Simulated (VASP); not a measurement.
Here is a VASP 6.6.1 calculation.

File INCAR:

```
SYSTEM = Ga
PREC = Accurate
ENCUT = 400
EDIFF = 1E-8
ISMEAR = -1
SIGMA = 0.05
LREAL = .FALSE.
LASPH = .TRUE.
NELM = 120
ALGO = Normal
ISIF = 2
LWAVE = .FALSE.
LCHARG = .FALSE.
GGA = PE
LEFG = .TRUE.
NBANDS = 34
GGA_COMPAT = .FALSE.
```

File KPOINTS:

```
regular mesh
0
G
  9 9 8
  0 0 0
```

Contents of POSCAR:

```
Ga
1.0
    2.2744620000     -3.8336767500      0.0078352500
    2.2362380000      3.8111232500     -0.0303887500
   -0.0225835000     -0.0225835000      4.5167000000
Ga
4
Direct
    0.1525000000      0.8475000000      0.0785000000
    0.6525000000      0.3475000000      0.4215000000
    0.8475000000      0.1525000000      0.9215000000
    0.3475000000      0.6525000000      0.5785000000
```

Potentials or basis: VASP PAW PBE potentials, release 64 (Ga_d).

Command:

```console
$ cat potpaw_PBE.64/Ga_d/POTCAR > POTCAR
$ mpirun -np 1 vasp_std > vasp.out
```

Q: Estimate the largest force.

A: 0.460 eV/Å.

Q: Estimate the band gap on the k mesh.

A: Zero (bands 26 and 27 overlap by 1.29 eV).

Stress tensor (GPa, compression positive):
```
1.23 0.29 0.33
0.29 3.64 0.54
0.33 0.54 1.14
```

Caveat: the cell differs from its parent crystal (equal xy, yz and zx shear strains of -1 %); without QUAD_EFG the Cq values of the log hold for a quadrupole moment of 1 mb, not for the nuclei.

The VASP run behind this (4 atoms in its input) took 18 min of wall time on one MPI rank of Intel Xeon 8259CL. The host was shared, so the time is rough.
